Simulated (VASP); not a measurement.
A run of VASP 6.6.1:

Contents of INCAR:

```
ALGO     = Normal         # electronic algorithm
EDIFF    = 1E-6           # SCF threshold, eV
ENCUT    = 500            # plane-wave cutoff, eV
GGA      = PE             # functional
GGA_COMPAT= F            
ISIF     = 2              # what is computed and relaxed
ISMEAR   = -1             # smearing method
LASPH    = T              # aspherical terms in the spheres
LCHARG   = F              # write CHGCAR
LREAL    = F              # projectors in reciprocal space
LWAVE    = F              # write WAVECAR
NBANDS   = 11             # bands
NELM     = 120            # most SCF steps
PREC     = Accurate       # precision mode
SIGMA    = 0.05           # smearing width, eV
```

File KPOINTS:

```
k-points
0
Gamma
  8 8 8
```

File POSCAR:

```
BP
1.0
    0.0037816667      2.2690000000      2.2690000000
    2.2690000000      0.0037816667      2.2690000000
    2.2727816667      2.2727816667      0.0000000000
B P
1 1
Direct
    0.0000000000      0.0000000000      0.0000000000
    0.2500000000      0.2500000000      0.2500000000
```

Potentials or basis: VASP PAW PBE potentials, release 64 (B, P).

Run with:

```console
$ cat potpaw_PBE.64/B/POTCAR potpaw_PBE.64/P/POTCAR > POTCAR
$ mpirun -np 1 vasp_std > vasp.out
```

Hardware: 1 thread of Intel(R) Xeon(R) Platinum 8259CL CPU @ 2.50GHz (Skylake/Cascade Lake), with other jobs on the host.

Question: Estimate the wall time of this run.

Answer: Wall time 11 s on 1 thread of Intel(R) Xeon(R) Platinum 8259CL CPU @ 2.50GHz (Skylake/Cascade Lake), on a shared host, peak memory 0.14 GiB. Counts: scf iterations 12, k points 95.
